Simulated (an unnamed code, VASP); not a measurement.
KF in VASP and in the unnamed code

The input INCAR:

```
SYSTEM = KF
PREC = Accurate ; ENCUT = 600
EDIFF = 1E-6 ; ISMEAR = -1
SIGMA = 0.02 ; LREAL = .FALSE.
LASPH = .TRUE. ; NELM = 100
ALGO = Normal ; ISIF = 3
LWAVE = .FALSE. ; LCHARG = .FALSE.
GGA = PE ; IBRION = 2
NSW = 100 ; EDIFFG = -0.01
```

Contents of KPOINTS:

```
Automatic mesh
0
G
  7 7 7
  0 0 0
```

Contents of POSCAR:

```
KF
1.0
    0.0000000000      2.6718500000      2.6718500000
    2.6718500000      0.0000000000      2.6718500000
    2.6718500000      2.6718500000      0.0000000000
K F
1 1
Direct
    0.0300399500      0.0136867400     -0.0171644200
    0.5208489000      0.4979077200      0.5212307200
```

Input for the unnamed code:

```yaml
crystal:
  lattice:
    - [0.0, 2.67185, 2.67185]
    - [2.67185, 0.0, 2.67185]
    - [2.67185, 2.67185, 0.0]
  atoms:
    - { symbol: K, position: [0.03003995, 0.01368674, -0.01716442] }
    - { symbol: F, position: [0.5208489, 0.49790772, 0.52123072] }
kpoints:
  mp_grid: { grid: [7, 7, 7] }
scf:
  occupations: { method: fermi_dirac, width: 0.02 }
hamiltonian:
  xc: pbe
  pseudopotentials: { kind: all_electron, lapw: { basis_error: 0.001 } }
output:
  forces: true
  stress: true
relax:
  f_tol: 0.01
  max_steps: 80
  cell: {}
```

Alike in both runs: task relaxation of cell and atoms; functional PBE; k mesh 7 × 7 × 7; occupations fermi-dirac, width 0.02 eV; no spin polarisation.

|  | VASP | unnamed code |
| --- | --- | --- |
| version | VASP 6.6.1 | unnamed code |
| potentials or method | VASP PAW PBE potentials, release 64 (K_sv, F), cutoff 600 eV | all-electron LAPW, scalar-relativistic |

|  | VASP | unnamed code | unnamed code less VASP |
| --- | --- | --- | --- |
| relaxed volume (Å³/atom) | 19.91 | 19.90 | -0.010 |
| relaxed length of the cell vector where the two differ most in proportion (Å) | 3.836 | 3.833 | -0.0030 |

The unnamed code ran all-electron here, and VASP with PAW potentials.

Cost of the runs:

- unnamed code: 85 s of wall time on 1 thread (processor not recorded), started by `dft run input.yaml --threads 1 --pin off --max-ram 2048MiB --backend cpu --events-out ev --progress --plain --runs-dir out`.

Each time is that of a single run on a host shared with other jobs, which can slow it. The unnamed code's time covers its whole relaxation, of 4 steps. The unnamed code was a development build.
